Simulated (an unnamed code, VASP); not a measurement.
**One calculation of SiC, two programs**

```
CELL_PARAMETERS angstrom
3.07600 0.00000 0.00000
-1.53800 2.66389 0.00000
0.00000 0.00000 5.04800
ATOMIC_POSITIONS crystal
Si 0.66667 0.33333 0.50000
Si 0.33333 0.66667 0.00000
C 0.66667 0.33333 0.88500
C 0.33333 0.66667 0.38500
```

Alike in both runs: functional PBE-based screened hybrid with a share of 0.25 of exact exchange and HFSCREEN = 0.3; k mesh 6 × 6 × 3; occupations fermi-dirac, width 0.05 eV; no spin polarisation.

|  | VASP | unnamed code |
| --- | --- | --- |
| version | VASP 6.6.1 | unnamed code |
| potentials or method | VASP PAW PBE potentials, release 64 (Si, C) | unnamed-code PAW |
| plane-wave cutoff (eV) | 520 | 420 |
| valence electrons in the cell | 16 | 16 |
| task | single point | band structure |

The unnamed code gave:

| Item | Value |
| --- | --- |
| gap on the k mesh at the Fermi level (eV) | 2.99 |
| least direct gap on the mesh (eV) | 4.96 |
| pressure (GPa) | -0.7 |
| traceless stress, the component that is largest in VASP (GPa) | -3.23 |
| rms of the force components (eV/Å) | 0.443 |

Question: Which values does VASP return?

Answer: gap on the k mesh at the Fermi level (eV): 2.99; least direct gap on the mesh (eV): 4.96; pressure (GPa): -1.0; traceless stress, the component that is largest in VASP (GPa): -3.16; rms of the force components (eV/Å): 0.444.

VASP's potentials were made for PBE, not for PBE-based screened hybrid. Atom by atom the forces differ by 0.000 eV/Å (rms over components).

Run times:

|  | VASP | unnamed code |
| --- | --- | --- |
| wall time | not given | 58 s |
| run on | 1 core | 2 threads |
| processor | AMD EPYC 9R45 (Zen 5) | Intel Xeon 6975P-C (Granite Rapids) |
| launch command | `mpirun -np 1 vasp_std > vasp.out` | `dft run input.yaml --threads 2 --pin off --max-ram 5632MiB --backend cpu --events-out ev --progress --plain --runs-dir out` |

Each time is that of a single run on a shared host, so it is rough. A time includes anything else that the run computed. The unnamed code was a development build.
